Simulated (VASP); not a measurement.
# GaN (P6_3mc) in VASP: a series of runs

GaN is run at these levels: PBEsol; tasks: single point, relaxation of cell and atoms.

Program: VASP 6.6.1. These are calculated values, not measurements. Logs are shortened: lines on timing, memory, paths and dates and some standing lists are left out, and cuts for length are marked.

## (1) The cell of the first run

It takes space group P6_3mc (No. 186, hexagonal). The conventional cell has a = 3.183 Å, b = 3.183 Å, c = 5.185 Å, α = 90.00°, β = 90.00°, γ = 120.00°. Within 2.6 Å of Ga (site symmetry 3m) lie 4 N at 1.95 Å. Within 2.6 Å of N (site symmetry 3m) lie 4 Ga at 1.95 Å.

## (2) Single point, PBEsol

INCAR reads:

```
SYSTEM = GaN
PREC = Accurate ; ENCUT = 520
EDIFF = 1E-6 ; ISMEAR = 0
SIGMA = 0.02 ; LREAL = .FALSE.
LASPH = .TRUE. ; NELM = 100
ALGO = Normal ; ISIF = 2
LWAVE = .FALSE. ; LCHARG = .FALSE.
GGA = PS ; NBANDS = 26
```

KPOINTS reads:

```
Automatic mesh
0
G
  12 12 6
  0 0 0
```

POSCAR reads:

```
GaN
1.0
    3.1828122999      0.0000000000      0.0000000000
   -1.5914061499      2.7563963072      0.0000000000
    0.0000000000      0.0000000000      5.1852146248
Ga N
2 2
Direct
    0.6666666667      0.3333333333      0.4991756319
    0.3333333333      0.6666666667      0.9991756319
    0.6666666667      0.3333333333      0.8758243681
    0.3333333333      0.6666666667      0.3758243681
```

Potentials or basis: VASP PAW PBE potentials, release 64 (Ga_d, N).

Run with:

```
$ cat potpaw_PBE.64/Ga_d/POTCAR potpaw_PBE.64/N/POTCAR > POTCAR
$ mpirun -np 1 vasp_std > vasp.out
```

OUTCAR:

```text
SYSTEM = GaN
   PREC = Accurate
   ENCUT = 520
   EDIFF = 1E-6
   ISMEAR = 0
   LREAL = .FALSE.
   LASPH = .TRUE.
   NELM = 100
   ISIF = 2
   GGA = PS

 ion  position               nearest neighbor table
   1  0.667  0.333  0.499-   4 1.95   4 1.95   4 1.95   3 1.95
   2  0.333  0.667  0.999-   3 1.95   3 1.95   3 1.95   4 1.95
   3  0.667  0.333  0.876-   2 1.95   2 1.95   2 1.95   1 1.95
   4  0.333  0.667  0.376-   1 1.95   1 1.95   1 1.95   2 1.95

  LATTYP: Found a hexagonal cell.
 ALAT       =     3.1828122999
 C/A-ratio  =     1.6291298814

  Lattice vectors:

 A1 = (   3.1828122999,   0.0000000000,   0.0000000000)
 A2 = (  -1.5914061499,   2.7563963072,   0.0000000000)
 A3 = (   0.0000000000,   0.0000000000,   5.1852146248)

Analysis of symmetry for initial positions (statically):
=====================================================================
 Subroutine PRICEL returns:
 Original cell was already a primitive cell.

 Routine SETGRP: Setting up the symmetry group for a
 hexagonal supercell.

 Subroutine GETGRP returns: Found 12 space group operations
 (whereof  6 operations were pure point group operations)
 out of a pool of 24 trial point group operations.

The static configuration has the point symmetry C_3v.
 The point group associated with its full space group is C_6v.

Analysis of symmetry for dynamics (positions and initial velocities):
=====================================================================
 Subroutine PRICEL returns:
 Original cell was already a primitive cell.

 Routine SETGRP: Setting up the symmetry group for a
 hexagonal supercell.

 Subroutine GETGRP returns: Found 12 space group operations
 (whereof  6 operations were pure point group operations)
 out of a pool of 24 trial point group operations.

The dynamic configuration has the point symmetry C_3v.
 The point group associated with its full space group is C_6v.

 Subroutine INISYM returns: Found 12 space group operations
 (whereof  6 operations are pure point group operations),
 and found     1 'primitive' translations

----------------------------------------------------------------------------------------

                                     Primitive cell

  volume of cell :      45.4904

  direct lattice vectors                    reciprocal lattice vectors
     3.182812300  0.000000000  0.000000000     0.314187550  0.181396267  0.000000000
    -1.591406150  2.756396307  0.000000000     0.000000000  0.362792534  0.000000000
     0.000000000  0.000000000  5.185214625     0.000000000  0.000000000  0.192856048

  length of vectors
     3.182812300  3.182812300  5.185214625     0.362792534  0.362792534  0.192856048

  position of ions in fractional coordinates (direct lattice)
     0.666666667  0.333333333  0.499175632
     0.333333333  0.666666667  0.999175632
     0.666666667  0.333333333  0.875824368
     0.333333333  0.666666667  0.375824368

  ion indices of the primitive-cell ions
   primitive index   ion index
                 1           1
                 2           2
                 3           3
                 4           4

----------------------------------------------------------------------------------------

 KPOINTS: Automatic mesh

Automatic generation of k-mesh.
 Grid dimensions read from file:
 generate k-points for:   12   12    6

 Generating k-lattice:

  Cartesian coordinates                     Fractional coordinates (reciprocal lattice)
     0.026182296  0.015116356  0.000000000     0.083333333  0.000000000  0.000000000
     0.000000000  0.030232711  0.000000000     0.000000000  0.083333333  0.000000000
     0.000000000  0.000000000  0.032142675     0.000000000  0.000000000  0.166666667

  Length of vectors
     0.030232711  0.030232711  0.032142675

  Shift w.r.t. Gamma in fractional coordinates (k-lattice)
     0.000000000  0.000000000  0.000000000

 Subroutine IBZKPT returns following result:
 ===========================================

 Found     76 irreducible k-points:

 Following reciprocal coordinates:
            Coordinates               Weight
  0.000000  0.000000  0.000000      1.000000
  0.083333  0.000000  0.000000      6.000000
  0.166667  0.000000  0.000000      6.000000
  0.250000  0.000000  0.000000      6.000000
  0.333333  0.000000  0.000000      6.000000
  0.416667  0.000000  0.000000      6.000000
[... 16 lines left out ...]
  0.250000  0.000000  0.166667     12.000000
  0.333333  0.000000  0.166667     12.000000
 [... further k-points ...]
   k-points           NKPTS =     76   k-points in BZ     NKDIM =     76   number of bands    NBANDS=     26
   number of dos      NEDOS =    301   number of ions     NIONS =      4
   total plane-waves  NPLWV =  23040
   dimension x,y,z NGX =    24 NGY =   24 NGZ =   40
   dimension x,y,z NGXF=    48 NGYF=   48 NGZF=   80
   ions per type =               2   2
   NGX,Y,Z   is equivalent  to a cutoff of  12.54, 12.54, 12.82 a.u.
   NGXF,Y,Z  is equivalent  to a cutoff of  25.07, 25.07, 25.65 a.u.
 SYSTEM =  GaN
   PREC   = accura    normal or accurate (medium, high low for compatibility)
   ISTART =      0    job   : 0-new  1-cont  2-samecut
   ICHARG =      2    charge: 1-file 2-atom 10-const
   ISPIN  =      1    spin polarized calculation?
   LNONCOLLINEAR =      F non collinear calculations
   LSORBIT =      F    spin-orbit coupling
   LASPH  =      T    aspherical Exc in radial PAW
   ENCUT  =  520.0 eV  38.22 Ry    6.18 a.u.   5.92  5.92  9.64*2*pi/ulx,y,z
   NELM   =    100;   NELMIN=  2; NELMDL= -5     # of ELM steps
   EDIFF  = 0.1E-05   stopping-criterion for ELM
   LREAL  =      F    real-space projection
   EDIFFG = 0.1E-04   stopping-criterion for IOM
   NSW    =      0    number of steps for IOM
   IBRION =     -1    ionic relax: 0-MD 1-quasi-New 2-CG
   NFREE  =      0    steps in history (QN), initial steepest desc. (CG)
   ISIF   =      2    stress and relaxation
   ISYM   =      2    0-nonsym 1-usesym 2-fastsym
   POTIM  = 0.5000    time-step for ionic-motion
   TEBEG  =    0.0;   TEEND  =   0.0 temperature during run
   PSTRESS=    0.0 pullay stress
   NELECT =      36.0000    total number of electrons
   NUPDOWN=      -1.0000    fix difference up-down
   EMIN   =  10.00;   EMAX   =-10.00  energy-range for DOS
   EFERMI =   0.00;   METHOD = LEGACY
   ISMEAR =     0;   SIGMA  =   0.02  broadening in eV -4-tet -1-fermi 0-gaus
   EFERMI_NEDOS =   21; number of points for ismear=-14 and -15
   IALGO  =     38    algorithm
   IMIX   =      4    mixing-type and parameters
     AMIX     =   0.40;   BMIX     =  1.00
     AMIX_MAG =   1.60;   BMIX_MAG =  1.00
  volume/ion in A,a.u.               =      11.37        76.75
  Fermi-wavevector in a.u.,A,eV,Ry     =   1.514267  2.861550 31.198230  2.293005
  Thomas-Fermi vector in A             =   2.623948
   LORBIT       =      0    0 simple, 1 ext, 2 COOP (PROOUT), +10 PAW based schemes
   GGA     = PS    functional components
   LHFCALC =     F    Hartree Fock is set to
   AEXX    =    0.0000 exact exchange contribution
   IVDW    =     0    specifies the selected vdW correction
   LEPSILON=     F    determine dielectric tensor
   LRPA    =     F    only Hartree local field effects (RPA)
 non-spin polarized calculation
 Gauss-broadening in eV      SIGMA  =   0.02
  energy-cutoff  :      520.00
  volume of cell :       45.49
 maximum number of plane-waves:      1248
 NGX is ok and might be reduce to    24
   NGX = 11   NGY = 11   NGZ = 19

 number of electron      35.9999992 magnetization

 Free energy of the ion-electron system (eV)
  ---------------------------------------------------
  ext. energy  EPLUGINS =         0.00000000
  ---------------------------------------------------
  free energy    TOTEN  =       -26.26860589 eV

  energy without entropy =      -26.26860589  energy(sigma->0) =      -26.26860589

 E-fermi :   5.3744     XC(G=0): -11.9280

 val. band max:        5.2353374145   @ k =   0.0000   0.0000   0.0000
 cond. band min:       7.1286092534   @ k =   0.0000   0.0000   0.0000
 fundamental gap:      1.8932718389
 Fermi energy:         5.3743789030

 k-point     1 :       0.0000    0.0000    0.0000
  band No.  band energies     occupation
      1     -10.7810      2.00000
      2      -9.8126      2.00000
      3      -8.1705      2.00000
      4      -8.1548      2.00000
      5      -8.1548      2.00000
      6      -8.0920      2.00000
[... 18 lines left out ...]
     25      16.8867      0.00000
     26      16.8867      0.00000

 k-point     2 :       0.0833    0.0000    0.0000
  band No.  band energies     occupation
      1     -10.7102      2.00000
      2      -9.7937      2.00000
      3      -8.1643      2.00000
      4      -8.1444      2.00000
      5      -8.1330      2.00000
      6      -8.0843      2.00000
[... 18 lines left out ...]
     25      16.5285      0.00000
     26      17.0433      0.00000

 k-point     3 :       0.1667    0.0000    0.0000
  band No.  band energies     occupation
      1     -10.5165      2.00000
      2      -9.7475      2.00000
      3      -8.1397      2.00000
      4      -8.1191      2.00000
      5      -8.0767      2.00000
      6      -8.0459      2.00000
[... 18 lines left out ...]
     25      16.5394      0.00000
     26      17.4053      0.00000

 k-point     4 :       0.2500    0.0000    0.0000
  band No.  band energies     occupation
      1     -10.2582      2.00000
      2      -9.6963      2.00000
      3      -8.1140      2.00000
      4      -8.0940      2.00000
      5      -8.0296      2.00000
      6      -7.9870      2.00000
[... 18 lines left out ...]
     25      16.5616      0.00000
     26      17.8965      0.00000
[... 496 lines left out ...]
      1     -10.4438      2.00000
      2      -9.7709      2.00000
      3      -8.1360      2.00000
      4      -8.1157      2.00000
      5      -8.0784      2.00000
      6      -8.0466      2.00000
[... 18 lines left out ...]
     25      16.1386      0.00000
     26      17.1935      0.00000

 k-point    23 :       0.2500    0.0000    0.1667
  band No.  band energies     occupation
      1     -10.1994      2.00000
      2      -9.7103      2.00000
      3      -8.1146      2.00000
      4      -8.0875      2.00000
      5      -8.0434      2.00000
      6      -7.9947      2.00000
[... 18 lines left out ...]
     25      16.2447      0.00000
     26      17.7177      0.00000

 k-point    24 :       0.3333    0.0000    0.1667
  band No.  band energies     occupation
      1      -9.9794      2.00000
      2      -9.6650      2.00000
      3      -8.1064      2.00000
      4      -8.0711      2.00000
      5      -8.0153      2.00000
      6      -7.9448      2.00000
[... 18 lines left out ...]
     25      16.4704      0.00000
     26      18.3236      0.00000

 [... further k-points ...]

------------------------ aborting loop because EDIFF is reached ----------------------------------------

  FORCE on cell =-STRESS in cart. coord.  units (eV):
  Direction    XX          YY          ZZ          XY          YZ          ZX
  --------------------------------------------------------------------------------------
  -------------------------------------------------------------------------------------
  Total       -0.0501278     -0.0501278     -0.0318947     -0.0000000      0.0000000      0.0000000
  in kB       -1.7655087     -1.7655087     -1.1233349     -0.0000000      0.0000000      0.0000000
  external PRESSURE =      -1.5514508 kB  Pullay stress =       0.0000000 kB

 VOLUME and BASIS-vectors are now :
 -----------------------------------------------------------------------------
  energy-cutoff  :      520.00
  volume of cell :       45.49
      direct lattice vectors                 reciprocal lattice vectors
     3.182812300  0.000000000  0.000000000     0.314187550  0.181396267  0.000000000
    -1.591406150  2.756396307  0.000000000     0.000000000  0.362792534  0.000000000
     0.000000000  0.000000000  5.185214625     0.000000000  0.000000000  0.192856048

 POSITION                                       TOTAL-FORCE (eV/Angst)
 -----------------------------------------------------------------------------------
      1.59141      0.91880      2.58833        -0.000000     -0.000000      0.000729
     -0.00000      1.83760      5.18094         0.000000      0.000000      0.000729
      1.59141      0.91880      4.54134         0.000000     -0.000000     -0.000729
     -0.00000      1.83760      1.94873        -0.000000      0.000000     -0.000729
 -----------------------------------------------------------------------------------
    total drift:                               -0.000001     -0.000001     -0.000621

  FREE ENERGIE OF THE ION-ELECTRON SYSTEM (eV)
  ---------------------------------------------------
  free  energy   TOTEN  =       -26.2686058931 eV

  energy  without entropy=      -26.2686058931  energy(sigma->0) =      -26.26860589
```

It took 1.7 min on 1 thread of Intel Xeon 8259CL, shared host; peak memory 0.21 GiB.

What came out:

| Property | Result |
| --- | --- |
| Free energy | -26.2686 eV |
| Pressure | -0.2 GPa |
| Band gap on the k mesh | 1.89 eV |

Caveat: the PAW data sets were made with another functional, which shifts forces and pressure a little.

## (3) Single point, PBEsol

INCAR reads:

```
  PREC = Accurate
  ENCUT = 520
  EDIFF = 1E-6
  ISMEAR = 0
  SIGMA = 0.02
  LREAL = False
  LASPH = True
  NELM = 60
  ALGO = Normal
  ISIF = 2
  LWAVE = False
  LCHARG = False
  GGA = PS
  NBANDS = 26
```

KPOINTS reads:

```
Automatic mesh
0
Gamma
  12 12 6
```

POSCAR is that of step 2.

Potentials or basis: VASP PAW PBE potentials, release 64 (Ga_d, N).

Run with:

```
$ cat potpaw_PBE.64/Ga_d/POTCAR potpaw_PBE.64/N/POTCAR > POTCAR
$ mpirun -np 1 vasp_std > vasp.out
```

Wall time 1.9 min (1 thread of Intel Xeon 8259CL, shared host); peak memory 0.21 GiB.

The run converged. Its results:

| Property | Result |
| --- | --- |
| Free energy | -26.2686 eV |
| Pressure | -0.2 GPa |
| Band gap on the k mesh | 1.89 eV |

Levels at points of the mesh, in eV from the valence-band top:
```
           k point  band 16  band 17  band 18  band 19  band 20  band 21
(0.00, 0.00, 0.00)    -0.04     0.00     0.00     1.89     4.21     9.12
(0.50, 0.00, 0.00)    -2.79    -2.26    -1.01     4.94     5.51     5.95
(0.00, 0.00, 0.50)    -0.54    -0.54    -0.54     4.22     4.22     8.38
(0.50, 0.00, 0.50)    -1.97    -1.92    -1.92     4.30     4.30     7.70
```

Caveat: the PAW data sets were made with another functional, which shifts forces and pressure a little.

## (4) Relaxation of cell and atoms, PBEsol

This run uses another cell than the first one, of 11.43 Å³/atom.

INCAR reads:

```
PREC = Accurate
ENCUT = 600
EDIFF = 1E-7
ISMEAR = 0
SIGMA = 0.02
LREAL = False
LASPH = True
NELM = 80
ALGO = Normal
ISIF = 3
LWAVE = False
LCHARG = False
GGA = PS
IBRION = 2
NSW = 100
EDIFFG = -0.005
```

KPOINTS is that of step 3.

POSCAR reads:

```
GaN
1.0
    3.1889304000      0.0000000000      0.0000000000
   -1.5944652000      2.7616947400      0.0000000000
    0.0000000000      0.0000000000      5.1923572500
Ga N
2 2
Direct
    0.6666666700      0.3333333300      0.4990837100
    0.3333333300      0.6666666700      0.9990837100
    0.6666666700      0.3333333300      0.8759162900
    0.3333333300      0.6666666700      0.3759162900
```

Potentials or basis: VASP PAW PBE potentials, release 64 (Ga_d, N).

Run with:

```
$ cat potpaw_PBE.64/Ga_d/POTCAR potpaw_PBE.64/N/POTCAR > POTCAR
$ mpirun -np 1 vasp_std > vasp.out
```

OUTCAR:

```text
PREC = Accurate
   ENCUT = 600
   EDIFF = 1E-7
   ISMEAR = 0
   LREAL = False
   LASPH = True
   NELM = 80
   ISIF = 3
   GGA = PS
   IBRION = 2
   NSW = 100
   EDIFFG = -0.005

 ion  position               nearest neighbor table
   1  0.667  0.333  0.499-   4 1.95   4 1.95   4 1.95   3 1.96
   2  0.333  0.667  0.999-   3 1.95   3 1.95   3 1.95   4 1.96
   3  0.667  0.333  0.876-   2 1.95   2 1.95   2 1.95   1 1.96
   4  0.333  0.667  0.376-   1 1.95   1 1.95   1 1.95   2 1.96

  LATTYP: Found a hexagonal cell.
 ALAT       =     3.1889304000
 C/A-ratio  =     1.6282441442

  Lattice vectors:

 A1 = (   3.1889304000,   0.0000000000,   0.0000000000)
 A2 = (  -1.5944652000,   2.7616947400,   0.0000000000)
[... 340 lines left out ...]
  ext. energy  EPLUGINS =         0.00000000
  ---------------------------------------------------
  free energy    TOTEN  =       -26.27269510 eV

  energy without entropy =      -26.27269510  energy(sigma->0) =      -26.27269510

 E-fermi :   5.4054     XC(G=0): -11.9390

 val. band max:        5.2569268455   @ k =   0.0000   0.0000   0.0000
 cond. band min:       7.1647558356   @ k =   0.0000   0.0000   0.0000
 fundamental gap:      1.9078289901
 Fermi energy:         5.4054446075

 k-point     1 :       0.0000    0.0000    0.0000
  band No.  band energies     occupation
      1     -10.7775      2.00000
      2      -9.8018      2.00000
      3      -8.1495      2.00000
      4      -8.1338      2.00000
      5      -8.1338      2.00000
      6      -8.0706      2.00000
[... 589 lines left out ...]
     21      12.2213      0.00000
     22      13.4852      0.00000

 [... further k-points ...]

------------------------ aborting loop because EDIFF is reached ----------------------------------------

  FORCE on cell =-STRESS in cart. coord.  units (eV):
  Direction    XX          YY          ZZ          XY          YZ          ZX
  --------------------------------------------------------------------------------------
  -------------------------------------------------------------------------------------
  Total       -0.0028792     -0.0028792      0.0143301      0.0000000      0.0000000      0.0000000
  in kB       -0.1016165     -0.1016165      0.5057514      0.0000000      0.0000000      0.0000000
  external PRESSURE =       0.1008394 kB  Pullay stress =       0.0000000 kB
[... 19 lines left out ...]
  FREE ENERGIE OF THE ION-ELECTRON SYSTEM (eV)
  ---------------------------------------------------
  free  energy   TOTEN  =       -26.2726951030 eV

  energy  without entropy=      -26.2726951030  energy(sigma->0) =      -26.27269510

 reached required accuracy - stopping structural energy minimisation
```

OSZICAR:

```text
N       E                     dE             d eps       ncg     rms          rms(c)
DAV:   1     0.292024467999E+03    0.29202E+03   -0.19967E+04  3514   0.330E+03
DAV:   2     0.815449755274E+01   -0.28387E+03   -0.27532E+03  3674   0.569E+02
DAV:   3    -0.283094992112E+02   -0.36464E+02   -0.36128E+02  3826   0.164E+02
DAV:   4    -0.298737016331E+02   -0.15642E+01   -0.15598E+01  4792   0.359E+01
[... 39 lines left out ...]
       N       E                     dE             d eps       ncg     rms          rms(c)
DAV:   1    -0.262726998982E+02   -0.12659E-04   -0.12829E-03  3678   0.312E-01    0.184E-02
DAV:   2    -0.262726971942E+02    0.27040E-05   -0.45139E-05  4310   0.962E-02    0.996E-03
DAV:   3    -0.262726951267E+02    0.20676E-05   -0.53372E-06  5270   0.302E-02    0.241E-03
DAV:   4    -0.262726951030E+02    0.23633E-07   -0.98745E-07  3752   0.964E-03
   5 F= -.26272695E+02 E0= -.26272695E+02  d E =-.791215E-05
```

Run time: 9 min. Hardware: 1 thread of Intel Xeon 8259CL, shared host; peak memory 0.24 GiB.

What came out:

```
Free energy                           : -26.2727 eV
Relaxed volume                        : 11.35 Å³/atom
Relaxed cell                          : a = 3.181 Å, b = 3.181 Å, c = 5.181 Å, α = 90.00°, β = 90.00°, γ = 120.00°
Space group after relaxing (to 0.1 Å) : P6_3mc (No. 186)
Energy gained by relaxing             : 0.4 meV/atom
Ionic steps                           : 5
Pressure after relaxing               : 0.0 GPa
Band gap on the k mesh                : 1.91 eV
```

Forces on the atoms (eV/Å):
```
Ga   0.000  0.000  0.002
Ga   0.000  0.000  0.002
N    0.000  0.000 -0.002
N    0.000  0.000 -0.002
```

Step by step:
| step | energy change (eV) | largest force (eV/Å) | pressure (GPa) | volume (Å³) |
| --- | --- | --- | --- | --- |
| 1 | 0.0000 | 0.0052 | -1.37 | 45.73 |
| 2 | -0.0002 | 0.0083 | 1.33 | 45.08 |
| 3 | -0.0014 | 0.0068 | 0.03 | 45.39 |
| 4 | -0.0014 | 0.0068 | -0.11 | 45.40 |
| 5 | -0.0014 | 0.0022 | 0.01 | 45.40 |

Final structure:
```yaml
crystal:
  lattice:
    - [3.18067, 0.00000, 0.00000]
    - [-1.59033, 2.75454, 0.00000]
    - [0.00000, 0.00000, 5.18150]
  atoms:
    - { symbol: Ga, position: [0.66667, 0.33333, 0.49916] }
    - { symbol: Ga, position: [0.33333, 0.66667, 0.99916] }
    - { symbol: N, position: [0.66667, 0.33333, 0.87584] }
    - { symbol: N, position: [0.33333, 0.66667, 0.37584] }
```

Caveat: the PAW data sets were made with another functional, which shifts forces and pressure a little.
